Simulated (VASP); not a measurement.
## BAs: relaxation of the atoms with LDA

BAs:

```
B As
1.0
    -0.01203    2.35436    2.37191
     2.35436   -0.01203    2.37191
     2.34233    2.34233    0.00000
B As
1 1
Direct
  0.99951 0.99951 0.00049
  0.25049 0.25049 0.24951
```

This cell differs from its parent crystal: strained cell.

```json
{"Program": "VASP 6.6.1", "Task": "relaxation of the atoms", "Functional": "LDA", "Potentials or basis": "VASP PAW LDA potentials, release 64 (B, As)", "Cutoff": "450 eV", "k mesh": "8 × 8 × 8", "Occupations": "gaussian, width 0.02 eV", "Spin": "no spin polarisation", "Dipole correction": "no", "Further INCAR settings": "ALGO = Normal; EDIFF = 1e-07; IBRION = 2; EDIFFG = -0.002; NSW = 60"}
```

```yaml
Energy_gained_by_relaxing: 0.0 meV/atom
Ionic_steps: 2
Pressure_after_relaxing: 2.1 GPa
Band_gap_on_the_k_mesh: 1.00 eV (least direct gap 3.13 eV)
```

Stress tensor (GPa, compression positive):
```
2.68 1.63 0.00
1.63 2.68 0.00
0.00 0.00 1.05
```

Final structure:
```cif
data_structure
_symmetry_space_group_name_H-M 'P 1'
_symmetry_Int_Tables_number 1
_cell_length_a 3.3420
_cell_length_b 3.3420
_cell_length_c 3.3126
_cell_angle_alpha 60.291
_cell_angle_beta 60.291
_cell_angle_gamma 60.090
_cell_volume 26.29
loop_
_atom_site_label
_atom_site_type_symbol
_atom_site_fract_x
_atom_site_fract_y
_atom_site_fract_z
_atom_site_occupancy
B1 B 0.99948 0.99948 0.00052 1
As1 As 0.25052 0.25052 0.24948 1
```

Levels at points of the mesh, in eV from the valence-band top:
| k point | band 1 | band 2 | band 3 | band 4 | band 5 | band 6 | band 7 | band 8 |
| --- | --- | --- | --- | --- | --- | --- | --- | --- |
| (0.00, 0.00, 0.00) | -15.78 | -0.12 | -0.10 | 0.00 | 3.13 | 3.24 | 3.29 | 5.09 |
| (0.50, 0.00, 0.00) | -12.83 | -9.10 | -1.98 | -1.85 | 2.89 | 4.70 | 4.81 | 8.72 |
| (0.50, 0.50, 0.00) | -11.50 | -8.74 | -4.34 | -4.17 | 1.21 | 1.45 | 11.47 | 11.53 |
| (0.00, 0.00, 0.50) | -12.75 | -9.09 | -2.02 | -1.96 | 2.76 | 4.68 | 4.69 | 8.66 |
| (0.50, 0.00, 0.50) | -11.43 | -8.68 | -4.33 | -4.32 | 1.20 | 1.27 | 11.44 | 11.55 |

Wall time 13 s on 1 thread of Intel(R) Xeon(R) Processor (Emerald Rapids), with other jobs on the host, peak memory 0.14 GiB.

Caveat: the cell differs from its parent crystal (strained cell). A k mesh can miss the band edges.
